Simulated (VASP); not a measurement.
# NaYbF3: relaxation of cell and atoms with PBE

The system is NaYbF3.

```
Na Yb F
1.0
     4.06993    0.00000    0.00000
     0.00000    4.06993    0.00000
     0.00000    0.00000    4.06993
Na Yb F
1 1 3
Direct
  0.50000 0.50000 0.50000
  0.00000 0.00000 0.00000
  0.00000 0.50000 0.50000
  0.50000 0.00000 0.50000
  0.50000 0.50000 0.00000
```

The cell was generated, and may not be a known phase.

```yaml
Program: VASP 6.6.1
Task: relaxation of cell and atoms
Functional: PBE
Potentials_or_basis: VASP PAW PBE potentials, release 64 (Na_pv, Yb, F)
Cutoff: 600 eV
k_mesh: 10 × 10 × 10
Occupations: gaussian, width 0.1 eV
Spin: no spin polarisation
Dipole_correction: no
Further_INCAR_settings: ALGO = Normal; EDIFF = 1e-06; IBRION = 2; EDIFFG = -0.01; NSW = 100; ISIF = 3
```

```json
{
 "Relaxed volume": "13.97 Å³/atom",
 "Relaxed cell": "a = 4.118 Å, b = 4.118 Å, c = 4.118 Å, α = 90.00°, β = 90.00°, γ = 90.00°",
 "Space group after relaxing (to 0.1 Å)": "Pm-3m (No. 221)",
 "Energy gained by relaxing": "3.3 meV/atom",
 "Ionic steps": "4",
 "Pressure after relaxing": "0.0 GPa",
 "Band gap on the k mesh": "zero (filled and empty bands touch)"
}
```

Step by step:
| step | energy change (eV) | largest force (eV/Å) | pressure (GPa) | volume (Å³) |
| --- | --- | --- | --- | --- |
| 1 | 0.0000 | 0.0000 | 2.20 | 67.42 |
| 2 | -0.0158 | 0.0000 | 0.74 | 69.24 |
| 3 | -0.0163 | 0.0000 | -0.45 | 70.20 |
| 4 | -0.0167 | 0.0000 | 0.01 | 69.83 |

Final structure:
```yaml
crystal:
  lattice:
    - [4.11803, 0.00000, 0.00000]
    - [0.00000, 4.11803, 0.00000]
    - [0.00000, 0.00000, 4.11803]
  atoms:
    - { symbol: Na, position: [0.50000, 0.50000, 0.50000] }
    - { symbol: Yb, position: [0.00000, 0.00000, 0.00000] }
    - { symbol: F, position: [0.00000, 0.50000, 0.50000] }
    - { symbol: F, position: [0.50000, 0.00000, 0.50000] }
    - { symbol: F, position: [0.50000, 0.50000, 0.00000] }
```

Levels at points of the mesh, in eV from the Fermi level:
```tsv
k point	band 24	band 25	band 26	band 27	band 28	band 29
(0.00, 0.00, 0.00)	-0.19	-0.17	-0.17	-0.17	1.72	1.72
(0.50, 0.00, 0.00)	-0.20	-0.18	-0.18	1.71	2.73	4.13
(0.50, 0.50, 0.00)	-0.20	-0.20	-0.19	3.14	3.18	4.47
(0.50, 0.50, 0.50)	-0.17	-0.17	-0.17	2.83	2.83	2.83
```

Wall time 7 min on 1 thread of Intel(R) Xeon(R) 6975P-C (Granite Rapids), with other jobs on the host, peak memory 0.32 GiB.

Caveat: spin-orbit coupling is left out, which moves the levels of the heavy elements. With open d or f shells a metallic result of PBE can be an artefact of self-interaction; +U or a hybrid may open a gap.
